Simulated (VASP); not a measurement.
# CdTe (Cmcm) in VASP: further runs

The runs below take CdTe through single point, with PBE-based screened hybrid with 25 % exact exchange.

All numbers are computed with VASP 6.6.1; they aren't measurements. Logs are shortened: lines on timing, memory, paths and dates and some standing lists are left out, and cuts for length are marked.

### 1 The cell of the first run

Symmetry: Cmcm, No. 63, orthorhombic system. Conventional cell: a = 6.131 Å, b = 6.189 Å, c = 6.091 Å, α = 90.00°, β = 90.00°, γ = 90.00°. Te (site symmetry m2m) has 6 Cd at 3.03 to 3.16 Å within 4.0 Å. Within 4.4 Å of Cd (site symmetry m2m) lie 6 Te at 3.03 to 3.16 Å and 10 Cd at 4.11 to 4.36 Å.

### 2 Single point, PBE-based screened hybrid with 25 % exact exchange

File POSCAR:

```
CdTe
1.0
    3.0652910000     -3.0946090000      0.0000000000
    3.0652910000      3.0946090000      0.0000000000
    0.0000000000      0.0000000000      6.0906520000
Te Cd
2 2
Direct
    0.2338630000      0.7661370000      0.2500000000
    0.7661370000      0.2338630000      0.7500000000
    0.7229700000      0.2770300000      0.2500000000
    0.2770300000      0.7229700000      0.7500000000
```

File INCAR.step1:

```
  PREC = Accurate
  ENCUT = 520
  EDIFF = 1E-5
  ISMEAR = -1
  SIGMA = 0.05
  LREAL = F
  LASPH = T
  NELM = 100
  ALGO = Normal
  ISIF = 2
  LWAVE = T
  LCHARG = F
  GGA = PE
  NBANDS = 26
```

File INCAR.step2:

```
  PREC = Accurate
  ENCUT = 520
  EDIFF = 1E-7
  ISMEAR = -1
  SIGMA = 0.05
  LREAL = F
  LASPH = T
  NELM = 100
  ALGO = Normal
  ISIF = 2
  LWAVE = F
  LCHARG = F
  GGA = PE
  LHFCALC = T
  AEXX = 0.25
  HFSCREEN = 0.1
  PRECFOCK = Normal
  ISTART = 1
  NBANDS = 26
```

File KPOINTS:

```
Automatic mesh
0
Gamma
  3 3 3
```

Potentials or basis: VASP PAW PBE potentials, release 64 (Te, Cd).

On the command line:

```
$ cat potpaw_PBE.64/Te/POTCAR potpaw_PBE.64/Cd/POTCAR > POTCAR
$ cp INCAR.step1 INCAR
$ mpirun -np 1 vasp_std > vasp.out
$ cp INCAR.step2 INCAR
$ mpirun -np 1 vasp_std > vasp.out
```

OUTCAR:

```text
PREC = Accurate
   ENCUT = 520
   EDIFF = 1E-7
   ISMEAR = -1
   LREAL = F
   LASPH = T
   NELM = 100
   ISIF = 2
   GGA = PE
   LHFCALC = T
   AEXX = 0.25
   HFSCREEN = 0.1
   PRECFOCK = Normal
   ISTART = 1

 ion  position               nearest neighbor table
   1  0.234  0.766  0.250-   3 3.03   4 3.06   4 3.06   3 3.07   3 3.07   3 3.16
   2  0.766  0.234  0.750-   4 3.03   3 3.06   3 3.06   4 3.07   4 3.07   4 3.16
   3  0.723  0.277  0.250-   1 3.03   2 3.06   2 3.06   1 3.07   1 3.07   1 3.16
   4  0.277  0.723  0.750-   2 3.03   1 3.06   1 3.06   2 3.07   2 3.07   2 3.16

  LATTYP: Found a base centered orthorhombic cell.
 ALAT       =     6.1305820000
 B/A-ratio  =     1.0095645079
 C/A-ratio  =     0.9934867522

  Lattice vectors:

 A1 = (   3.0652910000,  -3.0946090000,   0.0000000000)
 A2 = (   3.0652910000,   3.0946090000,   0.0000000000)
 A3 = (   0.0000000000,   0.0000000000,   6.0906520000)

Analysis of symmetry for initial positions (statically):
=====================================================================
 Subroutine PRICEL returns:
 Original cell was already a primitive cell.

 Routine SETGRP: Setting up the symmetry group for a
 base centered orthorhombic supercell.

 Subroutine GETGRP returns: Found  8 space group operations
 (whereof  4 operations were pure point group operations)
 out of a pool of  8 trial point group operations.

The static configuration has the point symmetry C_2h.
 The point group associated with its full space group is D_2h.

Analysis of symmetry for dynamics (positions and initial velocities):
=====================================================================
 Subroutine PRICEL returns:
 Original cell was already a primitive cell.

 Routine SETGRP: Setting up the symmetry group for a
 base centered orthorhombic supercell.

 Subroutine GETGRP returns: Found  8 space group operations
 (whereof  4 operations were pure point group operations)
 out of a pool of  8 trial point group operations.

The dynamic configuration has the point symmetry C_2h.
 The point group associated with its full space group is D_2h.

 Subroutine INISYM returns: Found  8 space group operations
 (whereof  4 operations are pure point group operations),
 and found     1 'primitive' translations

----------------------------------------------------------------------------------------

                                     Primitive cell

  volume of cell :     115.5504

  direct lattice vectors                    reciprocal lattice vectors
     3.065291000 -3.094609000  0.000000000     0.163116650 -0.161571300  0.000000000
     3.065291000  3.094609000  0.000000000     0.163116650  0.161571300  0.000000000
     0.000000000  0.000000000  6.090652000     0.000000000  0.000000000  0.164186035

  length of vectors
     4.355756396  4.355756396  6.090652000     0.229591652  0.229591652  0.164186035

  position of ions in fractional coordinates (direct lattice)
     0.233863000  0.766137000  0.250000000
     0.766137000  0.233863000  0.750000000
     0.722970000  0.277030000  0.250000000
     0.277030000  0.722970000  0.750000000

  ion indices of the primitive-cell ions
   primitive index   ion index
                 1           1
                 2           2
                 3           3
                 4           4

----------------------------------------------------------------------------------------

 KPOINTS: Automatic mesh

Automatic generation of k-mesh.
 Grid dimensions read from file:
 generate k-points for:    3    3    3

 Generating k-lattice:

  Cartesian coordinates                     Fractional coordinates (reciprocal lattice)
     0.054372217 -0.053857100  0.000000000     0.333333333  0.000000000  0.000000000
     0.054372217  0.053857100  0.000000000     0.000000000  0.333333333  0.000000000
     0.000000000  0.000000000  0.054728678     0.000000000  0.000000000  0.333333333

  Length of vectors
     0.076530551  0.076530551  0.054728678

  Shift w.r.t. Gamma in fractional coordinates (k-lattice)
     0.000000000  0.000000000  0.000000000

 Subroutine IBZKPT returns following result:
 ===========================================

 Found      8 irreducible k-points:

 Following reciprocal coordinates:
            Coordinates               Weight
  0.000000  0.000000  0.000000      1.000000
  0.333333 -0.000000  0.000000      4.000000
  0.333333  0.333333  0.000000      2.000000
 -0.333333  0.333333  0.000000      2.000000
  0.000000  0.000000  0.333333      2.000000
  0.333333 -0.000000  0.333333      8.000000
  0.333333  0.333333  0.333333      4.000000
 -0.333333  0.333333  0.333333      4.000000
   k-points           NKPTS =      8   k-points in BZ     NKDIM =     27   number of bands    NBANDS=     26
   number of dos      NEDOS =    301   number of ions     NIONS =      4
   total plane-waves  NPLWV =  49152
   dimension x,y,z NGX =    32 NGY =   32 NGZ =   48
   dimension x,y,z NGXF=    64 NGYF=   64 NGZF=   96
   ions per type =               2   2
   NGX,Y,Z   is equivalent  to a cutoff of  12.21, 12.21, 13.10 a.u.
   NGXF,Y,Z  is equivalent  to a cutoff of  24.43, 24.43, 26.20 a.u.
 SYSTEM =  unknown system
   PREC   = accura    normal or accurate (medium, high low for compatibility)
   ISTART =      1    job   : 0-new  1-cont  2-samecut
   ICHARG =      0    charge: 1-file 2-atom 10-const
   ISPIN  =      1    spin polarized calculation?
   LNONCOLLINEAR =      F non collinear calculations
   LSORBIT =      F    spin-orbit coupling
   LASPH  =      T    aspherical Exc in radial PAW
   ENCUT  =  520.0 eV  38.22 Ry    6.18 a.u.   8.10  8.10 11.32*2*pi/ulx,y,z
   NELM   =    100;   NELMIN=  2; NELMDL=  0     # of ELM steps
   EDIFF  = 0.1E-06   stopping-criterion for ELM
   LREAL  =      F    real-space projection
   EDIFFG = 0.1E-05   stopping-criterion for IOM
   NSW    =      0    number of steps for IOM
   IBRION =     -1    ionic relax: 0-MD 1-quasi-New 2-CG
   NFREE  =      0    steps in history (QN), initial steepest desc. (CG)
   ISIF   =      2    stress and relaxation
   ISYM   =      3    0-nonsym 1-usesym 2-fastsym
   POTIM  = 0.5000    time-step for ionic-motion
   TEBEG  =    0.0;   TEEND  =   0.0 temperature during run
   PSTRESS=    0.0 pullay stress
   NELECT =      36.0000    total number of electrons
   NUPDOWN=      -1.0000    fix difference up-down
   EMIN   =  10.00;   EMAX   =-10.00  energy-range for DOS
   EFERMI =   0.00;   METHOD = LEGACY
   ISMEAR =    -1;   SIGMA  =   0.05  broadening in eV -4-tet -1-fermi 0-gaus
   EFERMI_NEDOS =   21; number of points for ismear=-14 and -15
   IALGO  =     38    algorithm
   IMIX   =      1    mixing-type and parameters
     AMIX     =   0.40;   BMIX     =  1.00
     AMIX_MAG =   1.60;   BMIX_MAG =  1.00
  volume/ion in A,a.u.               =      28.89       194.94
  Fermi-wavevector in a.u.,A,eV,Ry     =   1.109818  2.097253 16.758252  1.231697
  Thomas-Fermi vector in A             =   2.246363
   LORBIT       =      0    0 simple, 1 ext, 2 COOP (PROOUT), +10 PAW based schemes
   GGA     = PE    functional components
   LHFCALC =     T    Hartree Fock is set to
   PRECFOCK=normal    Normal, Fast or Accurate (Low or Medium for compatibility)
   ENCUT4O =  -1.0   cutoff for four orbital integrals eV
   NKREDX  =     1    reduce k-point grid by
   NKREDY  =     1    reduce k-point grid by
   NKREDZ  =     1    reduce k-point grid by
   AEXX    =    0.2500 exact exchange contribution
   HFSCREEN=    0.1000 screening length (either q_TF or 0.3 A-1)
   HFSCREENC=   0.1000 screening length for correlation (either q_TF or 0.3 A-1)
   ENCUTFOCK=  -1.0 apply spherical cutoff to Coloumb kernel
   IVDW    =     0    specifies the selected vdW correction
   LEPSILON=     F    determine dielectric tensor
   LRPA    =     F    only Hartree local field effects (RPA)
 non-spin polarized calculation
  energy-cutoff  :      520.00
  volume of cell :      115.55
 maximum number of plane-waves:      3132
  NGX = 28; NGY = 28; NGZ = 36

 number of electron      36.0000000 magnetization

 Free energy of the ion-electron system (eV)
  ---------------------------------------------------
  ext. energy  EPLUGINS =         0.00000000
  ---------------------------------------------------
  free energy    TOTEN  =       -11.52738650 eV

  energy without entropy =      -11.51767547  energy(sigma->0) =      -11.52253098

 E-fermi :   3.3473     XC(G=0):  -7.8230

 val. band max:        3.2870367858   @ k =   0.3333  -0.0000   0.0000
 cond. band min:       4.1026520321   @ k =  -0.3333   0.3333   0.0000
 fundamental gap:      0.8156152463
 Fermi energy:         3.3472924551

 k-point     1 :       0.0000    0.0000    0.0000
  band No.  band energies     occupation
      1      -9.3674      2.00000
      2      -8.6007      2.00000
      3      -6.6788      2.00000
      4      -6.6787      2.00000
      5      -6.6660      2.00000
      6      -6.6335      2.00000
[... 18 lines left out ...]
     25      12.2452      0.00000
     26      12.3932      0.00000

 k-point     2 :       0.3333   -0.0000    0.0000
  band No.  band energies     occupation
      1      -8.8196      2.00000
      2      -8.3903      2.00000
      3      -6.7563      2.00000
      4      -6.7450      2.00000
      5      -6.6843      2.00000
      6      -6.6402      2.00000
[... 18 lines left out ...]
     25      10.4820      0.00000
     26      11.9033      0.00000

 k-point     3 :       0.3333    0.3333    0.0000
  band No.  band energies     occupation
      1      -8.6725      2.00000
      2      -8.4925      2.00000
      3      -6.7007      2.00000
      4      -6.6761      2.00000
      5      -6.6454      2.00000
      6      -6.6361      2.00000
[... 18 lines left out ...]
     25      12.4080      0.00000
     26      12.5652      0.00000

 k-point     4 :      -0.3333    0.3333    0.0000
  band No.  band energies     occupation
      1      -8.6954      2.00000
      2      -8.4957      2.00000
      3      -6.6955      2.00000
      4      -6.6667      2.00000
      5      -6.6544      2.00000
      6      -6.6377      2.00000
[... 18 lines left out ...]
     25      12.4044      0.00000
     26      12.6898      0.00000

 k-point     5 :       0.0000    0.0000    0.3333
  band No.  band energies     occupation
      1      -9.0676      2.00000
      2      -8.6493      2.00000
      3      -6.7195      2.00000
      4      -6.6689      2.00000
      5      -6.6656      2.00000
      6      -6.6499      2.00000
[... 18 lines left out ...]
     25      11.4712      0.00000
     26      12.2880      0.00000

 k-point     6 :       0.3333   -0.0000    0.3333
  band No.  band energies     occupation
      1      -8.5565      2.00000
      2      -8.3181      2.00000
      3      -6.7794      2.00000
      4      -6.7667      2.00000
      5      -6.7488      2.00000
      6      -6.6595      2.00000
[... 18 lines left out ...]
     25       9.5628      0.00000
     26      11.4562      0.00000

 k-point     7 :       0.3333    0.3333    0.3333
  band No.  band energies     occupation
      1      -8.4834      2.00000
      2      -8.3873      2.00000
      3      -6.7452      2.00000
      4      -6.7260      2.00000
      5      -6.6527      2.00000
      6      -6.6334      2.00000
[... 18 lines left out ...]
     25      11.5953      0.00000
     26      11.9181      0.00000

 k-point     8 :      -0.3333    0.3333    0.3333
  band No.  band energies     occupation
      1      -8.5053      2.00000
      2      -8.3964      2.00000
      3      -6.7387      2.00000
      4      -6.7259      2.00000
      5      -6.6461      2.00000
      6      -6.6424      2.00000
[... 18 lines left out ...]
     25      11.5643      0.00000
     26      11.9506      0.00000

------------------------ aborting loop because EDIFF is reached ----------------------------------------

  FORCE on cell =-STRESS in cart. coord.  units (eV):
  Direction    XX          YY          ZZ          XY          YZ          ZX
  --------------------------------------------------------------------------------------
  -------------------------------------------------------------------------------------
  Total       -0.3236104     -0.3325315     -2.0238601      0.0000000      0.0000000      0.0000000
  in kB       -4.4870595     -4.6107556    -28.0620753      0.0000000      0.0000000      0.0000000
  external PRESSURE =     -12.3866301 kB  Pullay stress =       0.0000000 kB

 VOLUME and BASIS-vectors are now :
 -----------------------------------------------------------------------------
  energy-cutoff  :      520.00
  volume of cell :      115.55
      direct lattice vectors                 reciprocal lattice vectors
     3.065291000 -3.094609000  0.000000000     0.163116650 -0.161571300  0.000000000
     3.065291000  3.094609000  0.000000000     0.163116650  0.161571300  0.000000000
     0.000000000  0.000000000  6.090652000     0.000000000  0.000000000  0.164186035

 POSITION                                       TOTAL-FORCE (eV/Angst)
 -----------------------------------------------------------------------------------
      3.06529      1.64718      1.52266         0.000000     -0.093663     -0.000000
      3.06529     -1.64718      4.56799         0.000000      0.093663      0.000000
      3.06529     -1.38001      1.52266         0.000000      0.002844     -0.000000
      3.06529      1.38001      4.56799         0.000000     -0.002844      0.000000
 -----------------------------------------------------------------------------------
    total drift:                               -0.000000     -0.000000      0.000000

  FREE ENERGIE OF THE ION-ELECTRON SYSTEM (eV)
  ---------------------------------------------------
  free  energy   TOTEN  =       -11.5273864970 eV

  energy  without entropy=      -11.5176754710  energy(sigma->0) =      -11.52253098
```

It took 26 min on 1 thread of Oxide Virtual Turin-like, shared host; peak memory 0.32 GiB.

Results:

| Item | Value |
| --- | --- |
| Free energy | -11.5274 eV |
| Pressure | -1.2 GPa |
| Largest force | 0.094 eV/Å |
| Band gap on the k mesh | zero (bands 18 and 19 overlap by 0.39 eV) |

Forces in eV/Å, atoms in the order of the input:
```
Te   0.000 -0.094  0.000
Te   0.000  0.094  0.000
Cd   0.000  0.003  0.000
Cd   0.000 -0.003  0.000
```

Stress tensor (GPa, compression positive):
```
-0.45  0.00  0.00
 0.00 -0.46  0.00
 0.00  0.00 -2.81
```

Levels at points of the mesh, in eV from the Fermi level:
```csv
k point,band 15,band 16,band 17,band 18,band 19,band 20,band 21,band 22
"(0.00, 0.00, 0.00)",-2.37,-0.92,-0.62,-0.53,-0.45,1.10,5.06,7.88
```

Caveat: the k points lie up to 0.48 Å⁻¹ apart; the PAW data sets were made with another functional, which shifts forces and pressure a little; spin-orbit coupling is left out, which moves the levels of the heavy elements.

### 3 Single point, PBE-based screened hybrid with 25 % exact exchange

POSCAR is that of step 2.

File INCAR.step1:

```
SYSTEM = CdTe
PREC     = Accurate       ! precision mode
ENCUT    = 520            ! plane-wave cutoff, eV
EDIFF    = 1E-5           ! SCF threshold, eV
ISMEAR   = -1             ! smearing method
SIGMA    = 0.05           ! smearing width, eV
LREAL    = .FALSE.        ! projectors in reciprocal space
LASPH    = .TRUE.         ! aspherical terms in the spheres
NELM     = 60             ! most SCF steps
ALGO     = Normal         ! electronic algorithm
ISIF     = 2              ! what is computed and relaxed
LWAVE    = .TRUE.         ! write WAVECAR
LCHARG   = .FALSE.        ! write CHGCAR
NBANDS   = 26             ! bands
GGA      = PE             ! functional
```

File INCAR.step2:

```
SYSTEM = CdTe
PREC     = Accurate       ! precision mode
ENCUT    = 520            ! plane-wave cutoff, eV
EDIFF    = 1E-6           ! SCF threshold, eV
ISMEAR   = -1             ! smearing method
SIGMA    = 0.05           ! smearing width, eV
LREAL    = .FALSE.        ! projectors in reciprocal space
LASPH    = .TRUE.         ! aspherical terms in the spheres
NELM     = 60             ! most SCF steps
ALGO     = Normal         ! electronic algorithm
ISIF     = 2              ! what is computed and relaxed
LWAVE    = .FALSE.        ! write WAVECAR
LCHARG   = .FALSE.        ! write CHGCAR
GGA      = PE             ! functional
LHFCALC  = .TRUE.         ! exact exchange
AEXX     = 0.25           ! exact-exchange fraction
HFSCREEN = 0.15           ! screening, 1/A
PRECFOCK = Normal       
NBANDS   = 26             ! bands
ISTART   = 1
```

File KPOINTS:

```
Automatic mesh
0
G
  3 3 3
  0 0 0
```

Potentials or basis: VASP PAW PBE potentials, release 64 (Te, Cd).

On the command line:

```
$ cat potpaw_PBE.64/Te/POTCAR potpaw_PBE.64/Cd/POTCAR > POTCAR
$ cp INCAR.step1 INCAR
$ mpirun -np 1 vasp_std > vasp.out
$ cp INCAR.step2 INCAR
$ mpirun -np 1 vasp_std > vasp.out
```

Run time: 33 min. Hardware: 1 thread of Oxide Virtual Turin-like, shared host; peak memory 0.33 GiB.

It converged, with:

```yaml
Free_energy: -11.2364 eV
Pressure: -1.1 GPa
Largest_force: 0.092 eV/Å
Band_gap_on_the_k_mesh: zero (bands 18 and 19 overlap by 0.37 eV)
```

Forces on the atoms (eV/Å):
```
Te   0.000 -0.092  0.000
Te   0.000  0.092  0.000
Cd   0.000  0.002  0.000
Cd   0.000 -0.002  0.000
```

Stress tensor (GPa, compression positive):
```
-0.34  0.00  0.00
 0.00 -0.35  0.00
 0.00  0.00 -2.68
```

Levels at points of the mesh, in eV from the Fermi level:
```tsv
k point	band 15	band 16	band 17	band 18	band 19	band 20	band 21	band 22
(0.00, 0.00, 0.00)	-2.33	-0.93	-0.59	-0.52	-0.43	0.96	4.92	7.73
```

Caveat: the k points lie up to 0.48 Å⁻¹ apart; the PAW data sets were made with another functional, which shifts forces and pressure a little; spin-orbit coupling is left out, which moves the levels of the heavy elements.

The gap in the log of VASP goes by the Fermi energy; the results here count the filled bands.